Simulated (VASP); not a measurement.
# In14GaP16 (a cell with a defect) in VASP: notebook

The runs below take In14GaP16 (a cell with a defect) through single point, with PBE.

Program: VASP 6.6.1. These are calculated values, not measurements. Logs are shortened: lines on timing, memory, paths and dates and some standing lists are left out, and cuts for length are marked.

## (1) The cell of the first run

The cell holds a defect, 31 atoms: a = 10.233 Å, b = 10.233 Å, c = 10.233 Å, α = 109.47°, β = 109.47°, γ = 109.47°.

## (2) Single point, PBE

INCAR

```
SYSTEM = In14GaP16
PREC     = Accurate       ! precision mode
ENCUT    = 400            ! plane-wave cutoff, eV
EDIFF    = 1E-6           ! SCF threshold, eV
ISMEAR   = -1             ! smearing method
SIGMA    = 0.01           ! smearing width, eV
LREAL    = Auto         
LASPH    = .TRUE.         ! aspherical terms in the spheres
NELM     = 120            ! most SCF steps
ALGO     = Normal         ! electronic algorithm
ISIF     = 2              ! what is computed and relaxed
LWAVE    = .FALSE.        ! write WAVECAR
LCHARG   = .FALSE.        ! write CHGCAR
GGA      = PE             ! functional
NELECT   = 278.0        
NBANDS   = 158            ! bands
GGA_COMPAT= .FALSE.
```

KPOINTS

```
regular mesh
0
G
  1 1 1
  0 0 0
```

POSCAR

```
In14GaP16
1.0
   -5.9082634700      5.9082634700     -5.9082634700
    5.9082634700      5.9082634700      5.9082634700
    5.9082634700     -5.9082634700     -5.9082634700
Ga In P
1 14 16
Direct
    0.0094895057      0.0091232390      0.0017218257
   -0.0017356200      0.2497277766      0.7404074010
   -0.0045528606      0.4879928789      0.5006010675
    0.0148920238      0.7663500490      0.2616174800
    0.2500628158     -0.0020537337      0.7403708420
    0.2437326140      0.4802265529      0.2436809914
    0.2498834907      0.7533204168      0.0010334678
    0.4883522908     -0.0049913989      0.5005393742
    0.4806114376      0.2434222860      0.2436847997
    0.5042785440      0.5039765940     -0.0071884066
    0.5069314385      0.7416921270      0.7554514152
    0.7666318577      0.0145255878      0.2615920918
    0.7536768667      0.2496369716      0.0011048086
    0.7419338224      0.5065063559      0.7553827825
    0.7506541512      0.7502731594      0.5027360434
    0.0003912317      0.0000543307      0.7583809562
    0.0272047787      0.2533954363      0.5038270577
    0.0008692910      0.5035670828      0.2524139297
    0.0016562396      0.7659820052      0.0003349546
    0.2538326206      0.0269054521      0.5038207106
    0.2289427354      0.2285725758      0.2501328872
    0.2507254471      0.5013315698      0.0002279858
    0.2515965152      0.7486109112      0.7495835320
    0.5038444062      0.0004879606      0.2523422504
    0.5016490065      0.2504227355      0.0002190153
    0.4766017992      0.4763089890      0.7283762855
    0.4957007274      0.7424671432      0.4974837387
    0.7663954939      0.0014241917      0.0003875927
    0.7489093068      0.2512230552      0.7495868325
    0.7428824937      0.4953256595      0.4974962635
    0.7537690258      0.7534287397      0.2533430521
```

Potentials or basis: VASP PAW PBE potentials, release 64 (Ga_d, In_d, P).

On the command line:

```
$ cat potpaw_PBE.64/Ga_d/POTCAR potpaw_PBE.64/In_d/POTCAR potpaw_PBE.64/P/POTCAR > POTCAR
$ mpirun -np 1 vasp_gam > vasp.out
```

OUTCAR:

```text
SYSTEM = In14GaP16
   PREC = Accurate
   ENCUT = 400
   EDIFF = 1E-6
   ISMEAR = -1
   LREAL = Auto
   LASPH = .TRUE.
   NELM = 120
   ISIF = 2
   GGA = PE
   NELECT = 278.0

 ion  position               nearest neighbor table
   1  0.009  0.009  0.002-  21 2.36  16 2.43  19 2.46  28 2.46
   2  0.998  0.250  0.740-  17 2.55  29 2.59  22 2.61  16 2.63   3 3.99  12 4.00
   3  0.995  0.488  0.501-  17 2.54  30 2.60  23 2.61  18 2.61  12 3.96   2 3.99
   4  0.015  0.766  0.262-  20 2.54  31 2.60  18 2.61  19 2.63   8 3.96   5 4.00
   5  0.250  0.998  0.740-  20 2.55  23 2.59  25 2.61  16 2.63   8 4.00   4 4.00
   6  0.244  0.480  0.244-  21 2.55  22 2.59  18 2.60  27 2.62   9 3.96
   7  0.250  0.753  0.001-  23 2.56  24 2.57  22 2.58  19 2.58
   8  0.488  0.995  0.501-  20 2.54  27 2.60  29 2.61  24 2.61   4 3.96   5 4.00
   9  0.481  0.243  0.244-  21 2.55  25 2.59  24 2.60  30 2.62   6 3.96
  10  0.504  0.504  0.993-  26 2.53  31 2.59  22 2.61  25 2.61  11 3.97  14 3.97
  11  0.507  0.742  0.755-  26 2.54  27 2.61  28 2.61  23 2.62  14 3.93  10 3.97
  12  0.767  0.015  0.262-  17 2.54  31 2.60  24 2.61  28 2.63   3 3.96   2 4.00
  13  0.754  0.250  0.001-  29 2.56  18 2.57  25 2.58  28 2.58
  14  0.742  0.507  0.755-  26 2.54  30 2.61  19 2.61  29 2.62  11 3.93  10 3.97
  15  0.751  0.750  0.503-  27 2.57  30 2.57  31 2.57  16 2.58
  16  0.000  0.000  0.758-   1 2.43  15 2.58   2 2.63   5 2.63
  17  0.027  0.253  0.504-   3 2.54  12 2.54   2 2.55
  18  0.001  0.504  0.252-  13 2.57   6 2.60   4 2.61   3 2.61
  19  0.002  0.766  0.000-   1 2.46   7 2.58  14 2.61   4 2.63
  20  0.254  0.027  0.504-   8 2.54   4 2.54   5 2.55
  21  0.229  0.229  0.250-   1 2.36   9 2.55   6 2.55
  22  0.251  0.501  0.000-   7 2.58   6 2.59   2 2.61  10 2.61
  23  0.252  0.749  0.750-   7 2.56   5 2.59   3 2.61  11 2.62
  24  0.504  0.000  0.252-   7 2.57   9 2.60  12 2.61   8 2.61
  25  0.502  0.250  0.000-  13 2.58   9 2.59   5 2.61  10 2.61
  26  0.477  0.476  0.728-  10 2.53  11 2.54  14 2.54
  27  0.496  0.742  0.497-  15 2.57   8 2.60  11 2.61   6 2.62
  28  0.766  0.001  0.000-   1 2.46  13 2.58  11 2.61  12 2.63
  29  0.749  0.251  0.750-  13 2.56   2 2.59   8 2.61  14 2.62
  30  0.743  0.495  0.497-  15 2.57   3 2.60  14 2.61   9 2.62
  31  0.754  0.753  0.253-  15 2.57  10 2.59  12 2.60   4 2.60

  LATTYP: Found a body centered cubic cell.
 ALAT       =    11.8165269400

  Lattice vectors:

 A1 = (  -5.9082634700,   5.9082634700,  -5.9082634700)
 A2 = (   5.9082634700,   5.9082634700,   5.9082634700)
 A3 = (   5.9082634700,  -5.9082634700,  -5.9082634700)

Analysis of symmetry for initial positions (statically):
=====================================================================
 Subroutine PRICEL returns:
 Original cell was already a primitive cell.

 Routine SETGRP: Setting up the symmetry group for a
 body centered cubic supercell.

 Subroutine GETGRP returns: Found  1 space group operations
 (whereof  1 operations were pure point group operations)
 out of a pool of 48 trial point group operations.

The static configuration has the point symmetry C_1 .

Analysis of symmetry for dynamics (positions and initial velocities):
=====================================================================
 Subroutine PRICEL returns:
 Original cell was already a primitive cell.

 Routine SETGRP: Setting up the symmetry group for a
 body centered cubic supercell.

 Subroutine GETGRP returns: Found  1 space group operations
 (whereof  1 operations were pure point group operations)
 out of a pool of 48 trial point group operations.

The dynamic configuration has the point symmetry C_1 .

 Subroutine INISYM returns: Found  1 space group operations
 (whereof  1 operations are pure point group operations),
 and found     1 'primitive' translations

----------------------------------------------------------------------------------------

                                     Primitive cell

  volume of cell :     824.9727

  direct lattice vectors                    reciprocal lattice vectors
    -5.908263470  5.908263470 -5.908263470     0.000000000  0.084627235 -0.084627235
     5.908263470  5.908263470  5.908263470     0.084627235  0.084627235  0.000000000
     5.908263470 -5.908263470 -5.908263470     0.084627235  0.000000000 -0.084627235

  length of vectors
    10.233412515 10.233412515 10.233412515     0.119680983  0.119680983  0.119680983

  position of ions in fractional coordinates (direct lattice)
     0.009489506  0.009123239  0.001721826
     0.998264380  0.249727777  0.740407401
     0.995447139  0.487992879  0.500601067
     0.014892024  0.766350049  0.261617480
     0.250062816  0.997946266  0.740370842
     0.243732614  0.480226553  0.243680991
[... 23 lines left out ...]
     0.742882494  0.495325659  0.497496263
     0.753769026  0.753428740  0.253343052

  ion indices of the primitive-cell ions
   primitive index   ion index
                 1           1
                 2           2
                 3           3
                 4           4
                 5           5
                 6           6
[... 23 lines left out ...]
                30          30
                31          31

----------------------------------------------------------------------------------------

 KPOINTS: regular mesh

Automatic generation of k-mesh.
 Grid dimensions read from file:
 generate k-points for:    1    1    1

 Generating k-lattice:

  Cartesian coordinates                     Fractional coordinates (reciprocal lattice)
     0.000000000  0.084627235 -0.084627235     1.000000000  0.000000000  0.000000000
     0.084627235  0.084627235  0.000000000     0.000000000  1.000000000  0.000000000
     0.084627235  0.000000000 -0.084627235     0.000000000  0.000000000  1.000000000

  Length of vectors
     0.119680983  0.119680983  0.119680983

  Shift w.r.t. Gamma in fractional coordinates (k-lattice)
     0.000000000  0.000000000  0.000000000

 Subroutine IBZKPT returns following result:
 ===========================================

 Found      1 irreducible k-points:

 Following reciprocal coordinates:
            Coordinates               Weight
  0.000000  0.000000  0.000000      1.000000
   k-points           NKPTS =      1   k-points in BZ     NKDIM =      1   number of bands    NBANDS=    158
   number of dos      NEDOS =    301   number of ions     NIONS =     31
   total plane-waves  NPLWV = 343000
   dimension x,y,z NGX =    70 NGY =   70 NGZ =   70
   dimension x,y,z NGXF=   140 NGYF=  140 NGZF=  140
   ions per type =               1  14  16
   NGX,Y,Z   is equivalent  to a cutoff of  11.37, 11.37, 11.37 a.u.
   NGXF,Y,Z  is equivalent  to a cutoff of  22.74, 22.74, 22.74 a.u.
 SYSTEM =  In14GaP16
   PREC   = accura    normal or accurate (medium, high low for compatibility)
   ISTART =      0    job   : 0-new  1-cont  2-samecut
   ICHARG =      2    charge: 1-file 2-atom 10-const
   ISPIN  =      1    spin polarized calculation?
   LNONCOLLINEAR =      F non collinear calculations
   LSORBIT =      F    spin-orbit coupling
   LASPH  =      T    aspherical Exc in radial PAW
   ENCUT  =  400.0 eV  29.40 Ry    5.42 a.u.  16.69 16.69 16.69*2*pi/ulx,y,z
   NELM   =    120;   NELMIN=  2; NELMDL= -5     # of ELM steps
   EDIFF  = 0.1E-05   stopping-criterion for ELM
   LREAL  =      T    real-space projection
   EDIFFG = 0.1E-04   stopping-criterion for IOM
   NSW    =      0    number of steps for IOM
   IBRION =     -1    ionic relax: 0-MD 1-quasi-New 2-CG
   NFREE  =      0    steps in history (QN), initial steepest desc. (CG)
   ISIF   =      2    stress and relaxation
   ISYM   =      2    0-nonsym 1-usesym 2-fastsym
   POTIM  = 0.5000    time-step for ionic-motion
   TEBEG  =    0.0;   TEEND  =   0.0 temperature during run
   PSTRESS=    0.0 pullay stress
   NELECT =     278.0000    total number of electrons
   NUPDOWN=      -1.0000    fix difference up-down
   EMIN   =  10.00;   EMAX   =-10.00  energy-range for DOS
   EFERMI =   0.00;   METHOD = LEGACY
   ISMEAR =    -1;   SIGMA  =   0.01  broadening in eV -4-tet -1-fermi 0-gaus
   EFERMI_NEDOS =   21; number of points for ismear=-14 and -15
   IALGO  =     38    algorithm
   IMIX   =      4    mixing-type and parameters
     AMIX     =   0.40;   BMIX     =  1.00
     AMIX_MAG =   1.60;   BMIX_MAG =  1.00
  volume/ion in A,a.u.               =      26.61       179.59
  Fermi-wavevector in a.u.,A,eV,Ry     =   1.139226  2.152825 17.658131  1.297836
  Thomas-Fermi vector in A             =   2.275930
   LORBIT       =      0    0 simple, 1 ext, 2 COOP (PROOUT), +10 PAW based schemes
   GGA     = PE    functional components
   LHFCALC =     F    Hartree Fock is set to
   AEXX    =    0.0000 exact exchange contribution
   IVDW    =     0    specifies the selected vdW correction
   LEPSILON=     F    determine dielectric tensor
   LRPA    =     F    only Hartree local field effects (RPA)
 non-spin polarized calculation
  energy-cutoff  :      400.00
  volume of cell :      824.97
 maximum number of plane-waves:      7458
 NGX is ok and might be reduce to    70
   NGX = 33   NGY = 33   NGZ = 33

 number of electron     278.0000022 magnetization

 Free energy of the ion-electron system (eV)
  ---------------------------------------------------
  ext. energy  EPLUGINS =         0.00000000
  ---------------------------------------------------
  free energy    TOTEN  =      -112.29504738 eV

  energy without entropy =     -112.29504738  energy(sigma->0) =     -112.29504738

 E-fermi :   4.9839     XC(G=0):  -9.0660

 val. band max:        4.7645329328   @ k =   0.0000   0.0000   0.0000
 cond. band min:       5.1999759975   @ k =   0.0000   0.0000   0.0000
 fundamental gap:      0.4354430647
 Fermi energy:         4.9838741887

 k-point     1 :       0.0000    0.0000    0.0000
  band No.  band energies     occupation
      1     -10.0644      2.00000
      2     -10.0615      2.00000
      3     -10.0405      2.00000
      4      -9.9740      2.00000
      5      -9.9710      2.00000
      6      -9.9507      2.00000
[... 143 lines left out ...]
    150       7.2960      0.00000
    151       7.2997      0.00000
 [bands above 151 left out]

------------------------ aborting loop because EDIFF is reached ----------------------------------------

  FORCE on cell =-STRESS in cart. coord.  units (eV):
  Direction    XX          YY          ZZ          XY          YZ          ZX
  --------------------------------------------------------------------------------------
  -------------------------------------------------------------------------------------
  Total       27.7590911     26.3418310     27.7577041     -0.0196133      0.0193919     -0.5018165
  in kB       53.9108616     51.1584043     53.9081678     -0.0380910      0.0376610     -0.9745765
  external PRESSURE =      52.9924779 kB  Pullay stress =       0.0000000 kB

 VOLUME and BASIS-vectors are now :
 -----------------------------------------------------------------------------
  energy-cutoff  :      400.00
  volume of cell :      824.97
      direct lattice vectors                 reciprocal lattice vectors
    -5.908263470  5.908263470 -5.908263470     0.000000000  0.084627235 -0.084627235
     5.908263470  5.908263470  5.908263470     0.084627235  0.084627235  0.000000000
     5.908263470 -5.908263470 -5.908263470     0.084627235  0.000000000 -0.084627235

 POSITION                                       TOTAL-FORCE (eV/Angst)
 -----------------------------------------------------------------------------------
      0.00801      0.09980     -0.01234         0.014613      0.016307     -0.013364
     -0.04803      2.99894     -8.79707        -0.003114      0.004477      0.006597
     -0.04049      5.80687     -5.95586        -0.004389     -0.008319     -0.002682
      5.98552      3.07008      2.89411         0.006432      0.005425     -0.007172
      8.79300      2.99926      0.04439        -0.006641      0.005038      0.003330
      2.83700      2.83761     -0.04246        -0.008059     -0.008268     -0.005208
[... 23 lines left out ...]
      1.47671      4.37632     -4.40197        -0.003038      0.005257     -0.002287
      1.49481      7.40810     -1.49883        -0.002564     -0.006977      0.002492
 -----------------------------------------------------------------------------------
    total drift:                               -0.001034     -0.003461      0.001492

  FREE ENERGIE OF THE ION-ELECTRON SYSTEM (eV)
  ---------------------------------------------------
  free  energy   TOTEN  =      -112.2950473791 eV

  energy  without entropy=     -112.2950473787  energy(sigma->0) =     -112.29504738
```

Run time: 4.5 min. Hardware: 1 thread of Intel Xeon (Emerald Rapids), shared host; peak memory 0.68 GiB.

What came out:

```yaml
Free_energy: -112.2950 eV
Largest_force: 0.026 eV/Å
```

Forces on the atoms (eV/Å):
```
Ga   0.015  0.016 -0.013
In  -0.003  0.004  0.007
In  -0.004 -0.008 -0.003
In   0.006  0.005 -0.007
In  -0.007  0.005  0.003
In  -0.008 -0.008 -0.005
In   0.001  0.002  0.000
In   0.004 -0.008  0.004
In   0.006 -0.009  0.008
In  -0.001  0.007  0.001
In  -0.002 -0.005 -0.006
In   0.007  0.006 -0.007
In  -0.002  0.002  0.000
In   0.006 -0.005  0.002
In  -0.001  0.000  0.001
P   -0.005 -0.002  0.004
P    0.003 -0.001  0.002
P    0.002  0.002  0.003
P   -0.005 -0.002 -0.001
P   -0.002 -0.002 -0.003
P   -0.013  0.000  0.013
P    0.003 -0.002 -0.003
P    0.003  0.000  0.003
P   -0.003  0.001 -0.003
P    0.003 -0.001 -0.003
P    0.002  0.001 -0.002
P    0.003  0.005  0.004
P    0.000 -0.003  0.005
P   -0.003  0.000 -0.003
P   -0.003  0.005 -0.002
P   -0.003 -0.007  0.002
```

Levels at points of the mesh, in eV from the Fermi level:
```csv
k point,band 137,band 138,band 139,band 140,band 141,band 142
"(0.00, 0.00, 0.00)",-0.26,-0.23,-0.22,0.22,1.21,1.26
```

Caveat: the k points lie up to 0.75 Å⁻¹ apart; the cell carries a net charge on a neutralising background, which shifts energy and pressure; the cell is charged against a uniform background, so pressure and absolute levels hang on convention; spin-orbit coupling is left out, which moves the levels of the heavy elements.

(Part 1 of 2 ends here.)
